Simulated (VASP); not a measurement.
## Cr: single point with r2SCAN

The system is Cr.

```xyz
1
Lattice="2.3161 0.0000 0.0000 0.0000 2.3161 0.0000 0.0000 0.0000 2.3161" Properties=species:S:1:pos:R:3 pbc="T T T"
Cr    0.0000    0.0000    0.0000
```

This isn't the form of Cr at room conditions, which is bcc.

```json
{"Program": "VASP 6.6.1", "Task": "single point", "Functional": "r2SCAN", "Potentials or basis": "VASP PAW PBE potentials, release 64 (Cr_sv)", "Cutoff": "770 eV", "k mesh": "13 × 13 × 13", "Occupations": "fermi-dirac, width 0.05 eV", "Spin": "collinear spin, ferromagnetic start", "Starting moments": "[1.5] μB", "Dipole correction": "no", "Further INCAR settings": "ALGO = Normal; EDIFF = 1e-06; NBANDS = 17"}
```

```json
{
 "Pressure": "-0.3 GPa",
 "Band gap on the k mesh": "zero (filled and empty bands overlap)",
 "Net moment": "0.00 μB per cell",
 "Valence electrons inside the program's atomic spheres": "Cr 11.93"
}
```

Levels at points of the mesh, in eV from the Fermi level:
Spin up:
| k point | band 4 | band 5 | band 6 | band 7 | band 8 | band 9 | band 10 | band 11 |
| --- | --- | --- | --- | --- | --- | --- | --- | --- |
| (0.00, 0.00, 0.00) | -44.14 | -8.02 | -3.65 | -3.65 | 2.77 | 2.77 | 2.77 | 21.05 |
Spin down:
```csv
k point,band 5,band 6,band 7,band 8,band 9,band 10
"(0.00, 0.00, 0.00)",-8.02,-3.65,-3.65,2.77,2.77,2.77
```

Wall time 2.4 min on 1 thread of Intel(R) Xeon(R) Platinum 8488C (Sapphire Rapids), on a shared host, peak memory 0.18 GiB.

Caveat: the moments typed at the start vanished in this run; the PAW data sets were made with another functional, which shifts forces and pressure a little.
